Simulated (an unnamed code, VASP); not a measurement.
# H: VASP beside the unnamed code

```
H
1.0
     7.11379    0.00000    0.00000
     0.00000    7.11379    0.00000
     0.00000    0.00000    7.11379
H
24
Direct
  0.35927 0.97826 0.90403
  0.32436 0.06863 0.86518
  0.47430 0.78030 0.21673
  0.37136 0.79716 0.21261
  0.93667 0.45316 0.10090
  0.83362 0.46802 0.10573
  0.73957 0.08054 0.20140
  0.73542 0.07670 0.09750
  0.33711 0.70114 0.55599
  0.30648 0.71171 0.65536
  0.76915 0.34907 0.45420
  0.72072 0.41709 0.51656
  0.11002 0.02110 0.47201
  0.17998 0.06737 0.40997
  0.35190 0.31903 0.59102
  0.44421 0.26964 0.59108
  0.69647 0.72065 0.73186
  0.65523 0.72851 0.63574
  0.04191 0.59452 0.44193
  0.04081 0.56946 0.34005
  0.71806 0.04412 0.72425
  0.75431 0.14211 0.72573
  0.99241 0.54675 0.81968
  0.99789 0.55810 0.71618
```

Alike in both runs: functional r2SCAN; k mesh 1 × 1 × 1; occupations fermi-dirac, width 0.05 eV; no spin polarisation.

The unnamed code relaxed the structure, and its values are those at the end. VASP's run is a single point on that final structure, the one shown.

|  | VASP | unnamed code |
| --- | --- | --- |
| version | VASP 6.6.1 | unnamed code |
| potentials or method | VASP PAW PBE potentials, release 64 (H) | scalar-relativistic, plane waves, PAW |
| plane-wave cutoff (eV) | 520 | 500 |
| valence electrons in the cell | 24 | 24 |

|  | VASP | unnamed code | unnamed code less VASP |
| --- | --- | --- | --- |
| gap on the k mesh at the Fermi level (eV) | 9.97 | 9.96 | -0.010 |
| rms of the force components (eV/Å) | 0.068 | 0.070 | +0.0024 |

VASP's potentials were made for PBE, not for r2SCAN. The functional is the same, so the differences come from potentials, cutoffs and numerics. The unnamed code's warnings: xc potential rough in thin density.

How long it took:

- unnamed code: 104 s of wall time on 1 thread of an Arm Neoverse V2, started by `dft run input.yaml --threads 1 --pin off --max-ram 3072MiB --backend cpu --events-out ev --progress --plain --runs-dir out`.

Each run was timed once on a shared host, so it is rough. The unnamed code's time covers its whole relaxation, of 5 steps. The unnamed code was a development build.
